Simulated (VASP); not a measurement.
# LiF (P6_3/mmc) in VASP: G0W0 quasiparticle levels with LDA

Aim: the G0W0 quasiparticle levels of LiF with LDA.

All numbers are computed with VASP 6.6.1; they aren't measurements. Logs are shortened: lines on timing, memory, paths and dates and some standing lists are left out, and cuts for length are marked.

### 1 The cell of the first run

The structure is hexagonal, space group P6_3/mmc (No. 194). Conventional cell: a = 3.280 Å, b = 3.280 Å, c = 4.000 Å, α = 90.00°, β = 90.00°, γ = 120.00°. Within 2.5 Å of Li (site symmetry -6m2) lie 5 F at 1.89 to 2.00 Å. Within 2.5 Å of F (site symmetry -6m2) lie 5 Li at 1.89 to 2.00 Å.

### 2 G0W0 quasiparticle levels, LDA

POSCAR

```
LiF
1.0
    3.2800798956      0.0000000000      0.0000000000
   -1.6400399478      2.8406325161      0.0000000000
    0.0000000000      0.0000000000      3.9995958192
Li F
2 2
Direct
    0.3333333333      0.6666666667      0.2500000000
    0.6666666667      0.3333333333      0.7500000000
    0.6666666667      0.3333333333      0.2500000000
    0.3333333333      0.6666666667      0.7500000000
```

INCAR.step1

```
SYSTEM = LiF
PREC = Accurate
ENCUT = 500
EDIFF = 1E-8
ISMEAR = 0
SIGMA = 0.01
LREAL = .FALSE.
LASPH = .TRUE.
NELM = 60
ALGO = Normal
LWAVE = .TRUE.
LCHARG = .FALSE.
```

INCAR.step2

```
SYSTEM = LiF
PREC = Accurate
ENCUT = 500
EDIFF = 1E-8
ISMEAR = 0
SIGMA = 0.01
LREAL = .FALSE.
LASPH = .TRUE.
NELM = 1
ALGO = Exact
LWAVE = .TRUE.
LCHARG = .FALSE.
NBANDS = 148
LOPTICS = .TRUE.
ISTART = 1
```

INCAR.step3

```
SYSTEM = LiF
PREC = Accurate
ENCUT = 500
EDIFF = 1E-8
ISMEAR = 0
SIGMA = 0.01
LREAL = .FALSE.
LASPH = .TRUE.
ALGO = EVGW0
LWAVE = .FALSE.
LCHARG = .FALSE.
NELMGW = 1
NBANDS = 148
ENCUTGW = 140.0
NOMEGA = 96
PRECFOCK = Fast
ISTART = 1
NBANDSGW = 16
OMEGAMAX = 20
```

KPOINTS

```
Automatic mesh
0
G
  6 6 4
  0 0 0
```

Potentials or basis: VASP PAW LDA potentials, release 64 (Li_GW, F_GW).

The run is started by

```sh
$ cat potpaw_LDA.64/Li_GW/POTCAR potpaw_LDA.64/F_GW/POTCAR > POTCAR
$ cp INCAR.step1 INCAR
$ mpirun -np 1 vasp_std > vasp.out
$ cp INCAR.step2 INCAR
$ mpirun -np 1 vasp_std > vasp.out
$ cp INCAR.step3 INCAR
$ mpirun -np 1 vasp_std > vasp.out
```

OUTCAR:

```text
SYSTEM = LiF
   PREC = Accurate
   ENCUT = 500
   EDIFF = 1E-8
   ISMEAR = 0
   LREAL = .FALSE.
   LASPH = .TRUE.
   NELMGW = 1
   ENCUTGW = 140.0
   PRECFOCK = Fast
   ISTART = 1

 ion  position               nearest neighbor table
   1  0.333  0.667  0.250-   3 1.89   3 1.89   3 1.89   4 2.00   4 2.00   2 2.75   2 2.75   2 2.75
                             2 2.75   2 2.75   2 2.75
   2  0.667  0.333  0.750-   4 1.89   4 1.89   4 1.89   3 2.00   3 2.00   1 2.75   1 2.75   1 2.75
                             1 2.75   1 2.75   1 2.75
   3  0.667  0.333  0.250-   1 1.89   1 1.89   1 1.89   2 2.00   2 2.00
   4  0.333  0.667  0.750-   2 1.89   2 1.89   2 1.89   1 2.00   1 2.00

  LATTYP: Found a hexagonal cell.
 ALAT       =     3.2800798956
 C/A-ratio  =     1.2193592676

  Lattice vectors:

 A1 = (   3.2800798956,   0.0000000000,   0.0000000000)
 A2 = (  -1.6400399478,   2.8406325161,   0.0000000000)
 A3 = (   0.0000000000,   0.0000000000,   3.9995958192)

Analysis of symmetry for initial positions (statically):
=====================================================================
 Subroutine PRICEL returns:
 Original cell was already a primitive cell.

 Routine SETGRP: Setting up the symmetry group for a
 hexagonal supercell.

 Subroutine GETGRP returns: Found 24 space group operations
 (whereof 12 operations were pure point group operations)
 out of a pool of 24 trial point group operations.

The static configuration has the point symmetry D_3d.
 The point group associated with its full space group is D_6h.

Analysis of symmetry for dynamics (positions and initial velocities):
=====================================================================
 Subroutine PRICEL returns:
 Original cell was already a primitive cell.

 Routine SETGRP: Setting up the symmetry group for a
 hexagonal supercell.

 Subroutine GETGRP returns: Found 24 space group operations
 (whereof 12 operations were pure point group operations)
 out of a pool of 24 trial point group operations.

The dynamic configuration has the point symmetry D_3d.
 The point group associated with its full space group is D_6h.

 Subroutine INISYM returns: Found 24 space group operations
 (whereof 12 operations are pure point group operations),
 and found     1 'primitive' translations

[... 75 lines left out ...]
  0.333333  0.333333  0.500000      2.000000
   k-points           NKPTS =     21   k-points in BZ     NKDIM =    144   number of bands    NBANDS=    148
   number of dos      NEDOS =    301   number of ions     NIONS =      4
   total plane-waves  NPLWV =  17280
   dimension x,y,z NGX =    24 NGY =   24 NGZ =   30
   dimension x,y,z NGXF=    48 NGYF=   48 NGZF=   60
   ions per type =               2   2
   NGX,Y,Z   is equivalent  to a cutoff of  12.16, 12.16, 12.47 a.u.
   NGXF,Y,Z  is equivalent  to a cutoff of  24.33, 24.33, 24.94 a.u.
 SYSTEM =  LiF
   PREC   = accura    normal or accurate (medium, high low for compatibility)
   ISTART =      1    job   : 0-new  1-cont  2-samecut
   ICHARG =      0    charge: 1-file 2-atom 10-const
   ISPIN  =      1    spin polarized calculation?
   LNONCOLLINEAR =      F non collinear calculations
   LSORBIT =      F    spin-orbit coupling
   LASPH  =      T    aspherical Exc in radial PAW
   ENCUT  =  500.0 eV  36.75 Ry    6.06 a.u.   5.98  5.98  7.29*2*pi/ulx,y,z
   NELM   =     60;   NELMIN=  2; NELMDL=  0     # of ELM steps
   EDIFF  = 0.1E-07   stopping-criterion for ELM
   LREAL  =      F    real-space projection
   EDIFFG = 0.1E-06   stopping-criterion for IOM
   NSW    =      0    number of steps for IOM
   IBRION =     -1    ionic relax: 0-MD 1-quasi-New 2-CG
   NFREE  =      0    steps in history (QN), initial steepest desc. (CG)
   ISIF   =      0    stress and relaxation
   ISYM   =      3    0-nonsym 1-usesym 2-fastsym
   POTIM  = 0.5000    time-step for ionic-motion
   TEBEG  =    0.0;   TEEND  =   0.0 temperature during run
   PSTRESS=    0.0 pullay stress
   NELECT =      16.0000    total number of electrons
   NUPDOWN=      -1.0000    fix difference up-down
   EMIN   =  10.00;   EMAX   =-10.00  energy-range for DOS
   EFERMI =   0.00;   METHOD = LEGACY
   ISMEAR =     0;   SIGMA  =   0.01  broadening in eV -4-tet -1-fermi 0-gaus
   EFERMI_NEDOS =   21; number of points for ismear=-14 and -15
   IALGO  =     38    algorithm
   IMIX   =      4    mixing-type and parameters
     AMIX     =   0.40;   BMIX     =  1.00
     AMIX_MAG =   1.60;   BMIX_MAG =  1.00
  volume/ion in A,a.u.               =       9.32        62.87
  Fermi-wavevector in a.u.,A,eV,Ry     =   1.235027  2.333862 20.752839  1.525291
  Thomas-Fermi vector in A             =   2.369693
   LORBIT       =      0    0 simple, 1 ext, 2 COOP (PROOUT), +10 PAW based schemes
   GGA     = CA    functional components
   LHFCALC =     T    Hartree Fock is set to
   PRECFOCK=fast      Normal, Fast or Accurate (Low or Medium for compatibility)
   ENCUT4O =  -1.0   cutoff for four orbital integrals eV
   NKREDX  =     1    reduce k-point grid by
   NKREDY  =     1    reduce k-point grid by
   NKREDZ  =     1    reduce k-point grid by
   AEXX    =    1.0000 exact exchange contribution
   HFSCREEN=    0.0000 screening length (either q_TF or 0.3 A-1)
   HFSCREENC=   0.0000 screening length for correlation (either q_TF or 0.3 A-1)
   ENCUTFOCK=  -1.0 apply spherical cutoff to Coloumb kernel
   IVDW    =     0    specifies the selected vdW correction
   LEPSILON=     F    determine dielectric tensor
   LRPA    =     F    only Hartree local field effects (RPA)
   LRPAFORCE           =     F    calculate RPA forces
   ENCUTGW             = 140.0    cutoff for response function in eV
   ENCUTGWSOFT         = 112.0    soft cutoff for Coulomb kernel in GW response function in eV
   ENCUTLF             =  -1.0    cutoff for local field effects
   NELMGW              =     1    number of iterations in solving QP/BSE equation
   NELMHF              =     1    number of iterations in the inner HF iteration
   NKREDLFX            =     1    NKREDLFY  =   1   NKREDLFZ  =   1
 non-spin polarized calculation
 Gauss-broadening in eV      SIGMA  =   0.01
  energy-cutoff  :      500.00
  volume of cell :       37.27
 maximum number of plane-waves:       966
 NGX is ok and might be reduce to    24
   NGX = 11   NGY = 11   NGZ = 15
 maximum number of plane-waves:       152
 NGX is ok and might be reduce to    14

 QP shifts <psi_nk| G(iteration)W_0 |psi_nk>: iteration 1
 for sc-GW calculations column KS-energies equals QP-energies in previous step
 and V_xc(KS)=  KS-energies - (<T + V_ion + V_H > + <T+V_H+V_ion>^1  + <V_x>^1)

 k-point   1 :       0.0000    0.0000    0.0000
  band No.  KS-energies  QP-energies   sigma(KS)   V_xc(KS)     V^pw_x(r,r')   Z            occupation Imag(sigma)

      1     -21.9782     -26.3237     -27.8564     -21.9709     -36.3882       0.7383       2.0000       0.8900
      2     -21.2316     -25.6418     -28.7317     -22.8802     -37.2565       0.7537       2.0000       0.8211
      3      -5.4231      -8.2933     -22.3754     -18.7778     -26.6903       0.7978       2.0000       0.0551
      4      -3.7319      -6.4423     -24.7396     -21.3629     -29.2172       0.8027       2.0000       0.0441
      5      -3.7319      -6.4423     -24.7396     -21.3629     -29.2172       0.8027       2.0000       0.0441
      6      -2.9123      -5.5176     -25.6535     -22.4227     -30.1492       0.8064       2.0000       0.0406
[... 395 lines left out ...]
      2     -21.6081     -25.9899     -28.3349     -22.4937     -36.8728       0.7502       2.0000       0.8621
      3      -4.4541      -7.3306     -23.7648     -20.1731     -28.1914       0.8009       2.0000       0.0483
      4      -4.4541      -7.3306     -23.7648     -20.1731     -28.1914       0.8009       2.0000       0.0483
      5      -4.3234      -7.1079     -23.2172     -19.7574     -27.4811       0.8048       2.0000       0.0461
      6      -4.3234      -7.1079     -23.2172     -19.7574     -27.4811       0.8048       2.0000       0.0461
[... 8 lines left out ...]
     15      17.6889      20.6061      -5.1330      -8.4715      -1.6829       0.8738       0.0000      -0.0607
     16      17.6889      20.6061      -5.1330      -8.4715      -1.6829       0.8738       0.0000      -0.0607
```

OUTCAR.step2:

```text
SYSTEM = LiF
   PREC = Accurate
   ENCUT = 500
   EDIFF = 1E-8
[... 1046 lines left out ...]
  --------------------------------------------------------------------------------------------------------------
     0.00000     1.97920     1.97920     1.97315     0.00000     0.00000    -0.00000
     1.91219     1.99791     1.99791     1.99112     0.00000     0.00000    -0.00000
     3.82439     2.06201     2.06201     2.05287     0.00000     0.00000    -0.00000
     5.73658     2.20596     2.20596     2.19421     0.00000     0.00000    -0.00000
     7.64877     2.64837     2.64837     2.51585     0.00000     0.00000    -0.00000
     9.56097     2.79572     2.79572     2.25017    -0.00000     0.00000    -0.00000
[... 92 lines left out ...]
   187.39494     0.98388     0.98388     0.98392    -0.00000    -0.00000     0.00000
   189.30714     0.98426     0.98426     0.98429    -0.00000    -0.00000     0.00000
```

Wall time 5.7 min (1 thread of Intel Xeon 6975P-C (Granite Rapids), shared host); peak memory 0.63 GiB.

What came out:

```yaml
Quasiparticle_gap: 11.90 eV
Least_direct_quasiparticle_gap: 11.90 eV
Band_gap_of_the_starting_levels_on_the_mesh: 7.50 eV
Least_direct_gap_of_the_starting_levels_on_the_mesh: 7.50 eV
```

Caveat: the k points lie up to 0.39 Å⁻¹ apart; bands, screening cutoff and mesh are small and nothing is extrapolated, so the quasiparticle values aren't converged.
